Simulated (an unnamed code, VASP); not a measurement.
SiO2: VASP beside the unnamed code

```
CELL_PARAMETERS angstrom
4.08040 0.00000 0.00000
0.00000 4.08040 0.00000
0.00000 0.00000 2.72520
ATOMIC_POSITIONS crystal
Si 0.50000 0.50000 0.50000
Si 0.00000 0.00000 0.00000
O 0.69443 0.69443 0.00000
O 0.19443 0.80557 0.50000
O 0.30557 0.30557 0.00000
O 0.80557 0.19443 0.50000
```

Alike in both runs: task single point; functional LDA; k mesh 6 × 6 × 8; occupations gaussian, width 0.05 eV; no spin polarisation.

```csv
,VASP,unnamed code
version,VASP 6.6.1,unnamed code
potentials or method,"VASP PAW LDA potentials, release 64 (Si, O), cutoff 520 eV","scalar-relativistic, plane waves, PAW"
valence electrons in the cell,32,32
```

VASP gave:

```
gap on the k mesh at the Fermi level (eV)                     : 5.88
least direct gap on the mesh (eV)                             : 5.88
pressure (GPa)                                                : 3.9
traceless stress, the component that is largest in VASP (GPa) : -12.14
rms of the force components (eV/Å)                            : 0.140
```

Task: Which values does the unnamed code return?

Result: gap on the k mesh at the Fermi level (eV): 5.87; least direct gap on the mesh (eV): 5.87; pressure (GPa): 2.8; traceless stress, the component that is largest in VASP (GPa): -12.61; rms of the force components (eV/Å): 0.132.

LDA's correlation is that of Perdew and Zunger in VASP and of Perdew and Wang (1992) in the unnamed code. Atom by atom the forces differ by 0.007 eV/Å (rms over components).

Run times:

- unnamed code: 4.3 s of wall time on 2 threads of an Arm Neoverse N1, started by `dft run input.yaml --threads 2 --pin off --max-ram 4096MiB --backend cpu --events-out ev --progress --plain --runs-dir out`.

Each time is that of a single run on a shared host, so it is rough. A run may also have computed things that aren't shown. The unnamed code was a development build.
